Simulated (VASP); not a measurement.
# CaO (Fm-3m) in VASP: relaxation of cell and atoms with PBE

Aim: the relaxation of cell and atoms of CaO with PBE.

Everything below comes from runs of VASP 6.6.1. Logs are shortened: lines on timing, memory, paths and dates and some standing lists are left out, and cuts for length are marked.

### 1 The cell of the first run

Symmetry: Fm-3m, No. 225, cubic system. Conventional cell: a = 4.813 Å, b = 4.813 Å, c = 4.813 Å, α = 90.00°, β = 90.00°, γ = 90.00°. Within 3.2 Å of Ca (site symmetry m-3m) lie 6 O at 2.41 Å. O (site symmetry m-3m) has 6 Ca at 2.41 Å within 3.2 Å.

### 2 Relaxation of cell and atoms, PBE, target pressure 35 GPa, at which the enthalpy is minimised

File INCAR:

```
SYSTEM = CaO
ALGO = Normal
EDIFF = 1E-7
EDIFFG = -0.002
ENCUT = 600
GGA = PE
GGA_COMPAT = .FALSE.
IBRION = 2
ISIF = 3
ISMEAR = 0
LASPH = .TRUE.
LCHARG = .FALSE.
LREAL = .FALSE.
LWAVE = .FALSE.
NELM = 120
NELMIN = 4
NSW = 100
PREC = Accurate
PSTRESS = 350.0
SIGMA = 0.02
```

File KPOINTS:

```
k-points
0
G
  8 8 8
  0 0 0
```

File POSCAR:

```
CaO
1.0
    0.0000000000      2.4065000000      2.4065000000
    2.4065000000      0.0000000000      2.4065000000
    2.4065000000      2.4065000000      0.0000000000
Ca O
1 1
Direct
    0.0000000000      0.0000000000      0.0000000000
    0.5000000000      0.5000000000      0.5000000000
```

Potentials or basis: VASP PAW PBE potentials, release 64 (Ca_sv, O).

Run with:

```
> cat potpaw_PBE.64/Ca_sv/POTCAR potpaw_PBE.64/O/POTCAR > POTCAR
> mpirun -np 1 vasp_std > vasp.out
```

OUTCAR:

```text
SYSTEM = CaO
   EDIFF = 1E-7
   EDIFFG = -0.002
   ENCUT = 600
   GGA = PE
   IBRION = 2
   ISIF = 3
   ISMEAR = 0
   LASPH = .TRUE.
   LREAL = .FALSE.
   NELM = 120
   NELMIN = 4
   NSW = 100
   PREC = Accurate
   PSTRESS = 350.0

 ion  position               nearest neighbor table
   1  0.000  0.000  0.000-   2 2.41   2 2.41   2 2.41   2 2.41   2 2.41   2 2.41
   2  0.500  0.500  0.500-   1 2.41   1 2.41   1 2.41   1 2.41   1 2.41   1 2.41

  LATTYP: Found a face centered cubic cell.
 ALAT       =     4.8130000000

  Lattice vectors:

 A1 = (   0.0000000000,   2.4065000000,   2.4065000000)
 A2 = (   2.4065000000,   0.0000000000,   2.4065000000)
 A3 = (   2.4065000000,   2.4065000000,   0.0000000000)

Analysis of symmetry for initial positions (statically):
=====================================================================
 Subroutine PRICEL returns:
 Original cell was already a primitive cell.

 Routine SETGRP: Setting up the symmetry group for a
 face centered cubic supercell.

 Subroutine GETGRP returns: Found 48 space group operations
 (whereof 48 operations were pure point group operations)
 out of a pool of 48 trial point group operations.

The static configuration has the point symmetry O_h .

Analysis of symmetry for dynamics (positions and initial velocities):
=====================================================================
 Subroutine PRICEL returns:
 Original cell was already a primitive cell.

 Routine SETGRP: Setting up the symmetry group for a
 face centered cubic supercell.

 Subroutine GETGRP returns: Found 48 space group operations
 (whereof 48 operations were pure point group operations)
 out of a pool of 48 trial point group operations.

The dynamic configuration has the point symmetry O_h .

 Subroutine INISYM returns: Found 48 space group operations
 (whereof 48 operations are pure point group operations),
 and found     1 'primitive' translations

----------------------------------------------------------------------------------------

                                     Primitive cell

  volume of cell :      27.8732

  direct lattice vectors                    reciprocal lattice vectors
     0.000000000  2.406500000  2.406500000    -0.207770621  0.207770621  0.207770621
     2.406500000  0.000000000  2.406500000     0.207770621 -0.207770621  0.207770621
     2.406500000  2.406500000  0.000000000     0.207770621  0.207770621 -0.207770621

[... 95 lines left out ...]
   NUPDOWN=      -1.0000    fix difference up-down
   EMIN   =  10.00;   EMAX   =-10.00  energy-range for DOS
   EFERMI =   0.00;   METHOD = LEGACY
   ISMEAR =     0;   SIGMA  =   0.02  broadening in eV -4-tet -1-fermi 0-gaus
   EFERMI_NEDOS =   21; number of points for ismear=-14 and -15
   IALGO  =     38    algorithm
   IMIX   =      4    mixing-type and parameters
     AMIX     =   0.40;   BMIX     =  1.00
     AMIX_MAG =   1.60;   BMIX_MAG =  1.00
  volume/ion in A,a.u.               =      13.94        94.05
  Fermi-wavevector in a.u.,A,eV,Ry     =   1.360564  2.571093 25.186211  1.851134
  Thomas-Fermi vector in A             =   2.487215
   LORBIT       =      0    0 simple, 1 ext, 2 COOP (PROOUT), +10 PAW based schemes
   GGA     = PE    functional components
   LHFCALC =     F    Hartree Fock is set to
   AEXX    =    0.0000 exact exchange contribution
   IVDW    =     0    specifies the selected vdW correction
   LEPSILON=     F    determine dielectric tensor
   LRPA    =     F    only Hartree local field effects (RPA)
 conjugate gradient relaxation of ions
 non-spin polarized calculation
 Gauss-broadening in eV      SIGMA  =   0.02
  energy-cutoff  :      600.00
  volume of cell :       27.87
 maximum number of plane-waves:       950
   NGX = 13   NGY = 13   NGZ = 13

--------------------------------------- Ionic step        1  -------------------------------------------

 number of electron      15.9999998 magnetization

 Free energy of the ion-electron system (eV)
  ---------------------------------------------------
  ext. energy  EPLUGINS =         0.00000000
  ---------------------------------------------------
  free energy    TOTEN  =       -12.80505196 eV

  energy without entropy =      -12.80505196  energy(sigma->0) =      -12.80505196

------------------------ aborting loop because EDIFF is reached ----------------------------------------

  FORCE on cell =-STRESS in cart. coord.  units (eV):
  Direction    XX          YY          ZZ          XY          YZ          ZX
  --------------------------------------------------------------------------------------
  -------------------------------------------------------------------------------------
  Total        0.2922518      0.2922518      0.2922518      0.0000000      0.0000000      0.0000000
  in kB       16.7988732     16.7988732     16.7988732      0.0000000      0.0000000      0.0000000
  external PRESSURE =    -333.2011268 kB  Pullay stress =     350.0000000 kB
[... 215 lines left out ...]
--------------------------------------- Ionic step        7  -------------------------------------------

 number of electron      15.9999999 magnetization

 Free energy of the ion-electron system (eV)
  ---------------------------------------------------
  ext. energy  EPLUGINS =         0.00000000
  ---------------------------------------------------
  free energy    TOTEN  =       -12.32351201 eV

  energy without entropy =      -12.32351201  energy(sigma->0) =      -12.32351201

 E-fermi :   3.6994     XC(G=0): -11.4406

 val. band max:        3.5537629256   @ k =   0.0000   0.0000   0.0000
 cond. band min:       7.0355138866   @ k =   0.5000   0.5000   0.0000
 fundamental gap:      3.4817509609
 Fermi energy:         3.6993623921

 k-point     1 :       0.0000    0.0000    0.0000
  band No.  band energies     occupation
      1     -33.3986      2.00000
      2     -13.9536      2.00000
      3     -13.9536      2.00000
      4     -13.9536      2.00000
      5     -12.3496      2.00000
      6       3.5538      2.00000
      7       3.5538      2.00000
      8       3.5538      2.00000
      9       9.9949      0.00000
     10      10.1873      0.00000
     11      10.1873      0.00000
     12      10.1873      0.00000
[... 331 lines left out ...]
 k-point    24 :      -0.3750    0.2500    0.1250
  band No.  band energies     occupation
      1     -33.1255      2.00000
      2     -15.7780      2.00000
      3     -14.3990      2.00000
      4     -14.1843      2.00000
      5     -10.6960      2.00000
      6       1.1952      2.00000
      7       2.2036      2.00000
      8       2.2451      2.00000
      9      11.0418      0.00000
     10      11.1259      0.00000
     11      13.4382      0.00000
     12      14.0313      0.00000

 [... further k-points ...]
[... 5 lines left out ...]
  --------------------------------------------------------------------------------------
  -------------------------------------------------------------------------------------
  Total        5.0149025      5.0149025      5.0149025     -0.0000000     -0.0000000      0.0000000
  in kB      350.0582759    350.0582759    350.0582759     -0.0000000     -0.0000000      0.0000000
  external PRESSURE =       0.0582759 kB  Pullay stress =     350.0000000 kB
[... 21 lines left out ...]
  energy  without entropy=      -12.3235120139  energy(sigma->0) =      -12.32351201

  enthalpy is  TOTEN    =        -7.3094444133 eV   P V=        5.0140676007

 reached required accuracy - stopping structural energy minimisation
```

OSZICAR:

```text
N       E                     dE             d eps       ncg     rms          rms(c)
DAV:   1     0.139977378500E+03    0.13998E+03   -0.95835E+03   696   0.153E+03
[... 86 lines left out ...]
DAV:   2    -0.123235339353E+02    0.12440E-03   -0.40672E-04   764   0.208E-01    0.329E-02
DAV:   3    -0.123235090536E+02    0.24882E-04   -0.58698E-05  1136   0.109E-01    0.109E-02
DAV:   4    -0.123235084005E+02    0.65311E-06   -0.18528E-05  1088   0.405E-02    0.432E-03
DAV:   5    -0.123235085358E+02   -0.13535E-06   -0.19972E-07   808   0.530E-03    0.420E-03
DAV:   6    -0.123235112571E+02   -0.27213E-05   -0.12814E-06  1088   0.726E-03    0.169E-03
DAV:   7    -0.123235120488E+02   -0.79168E-06   -0.20184E-07   856   0.392E-03    0.357E-04
DAV:   8    -0.123235120139E+02    0.34869E-07   -0.10956E-08   352   0.107E-03
   7 F= -.73094444E+01 E0= -.73094444E+01  d E =-.147523E-04
```

Wall time 2.9 min (1 thread of Intel Xeon 8481C, shared host); peak memory 0.17 GiB.

What came out:

```
Free energy                                                : -12.3235 eV
Relaxed volume                                             : 11.48 Å³/atom
Relaxed cell                                               : a = 3.190 Å, b = 3.190 Å, c = 3.190 Å, α = 60.00°, β = 60.00°, γ = 60.00°
Space group after relaxing (to 0.1 Å)                      : Fm-3m (No. 225)
Energy change on relaxing (the run minimises the enthalpy) : +240.8 meV/atom
Ionic steps                                                : 7
Pressure after relaxing                                    : 35.0 GPa
Band gap on the k mesh                                     : 3.48 eV (least direct gap 3.78 eV)
```

Step by step:
```csv
step,energy change (eV),largest force (eV/Å),pressure (GPa),volume (Å³)
1,0.0000,0.0000,1.68,27.87
2,2.9726,0.0000,137.24,17.74
3,0.4204,0.0000,31.98,23.25
4,0.4664,0.0000,34.27,23.02
5,0.4861,0.0000,35.23,22.93
6,0.4755,0.0000,34.71,22.98
7,0.4815,0.0000,35.01,22.95
```

Final structure:
```
Ca O
1.0
     0.00000    2.25563    2.25563
     2.25563    0.00000    2.25563
     2.25563    2.25563    0.00000
Ca O
1 1
Direct
  0.00000 0.00000 0.00000
  0.50000 0.50000 0.50000
```

Levels at points of the mesh, in eV from the valence-band top:
| k point | band 4 | band 5 | band 6 | band 7 | band 8 | band 9 | band 10 | band 11 | band 12 |
| --- | --- | --- | --- | --- | --- | --- | --- | --- | --- |
| (0.00, 0.00, 0.00) | -17.51 | -15.90 | 0.00 | 0.00 | 0.00 | 6.44 | 6.63 | 6.63 | 6.63 |
| (0.50, 0.00, 0.00) | -17.59 | -13.71 | -3.12 | -1.65 | -1.65 | 7.96 | 9.40 | 9.40 | 10.06 |
| (0.50, 0.50, 0.00) | -17.93 | -15.73 | -1.11 | -0.29 | -0.29 | 3.48 | 9.56 | 9.98 | 10.85 |

Caveat: the cell is relaxed towards a set pressure, so the run minimises the enthalpy, not the energy; the volume moved by over 15 % at a fixed basis, so the end points are rough.
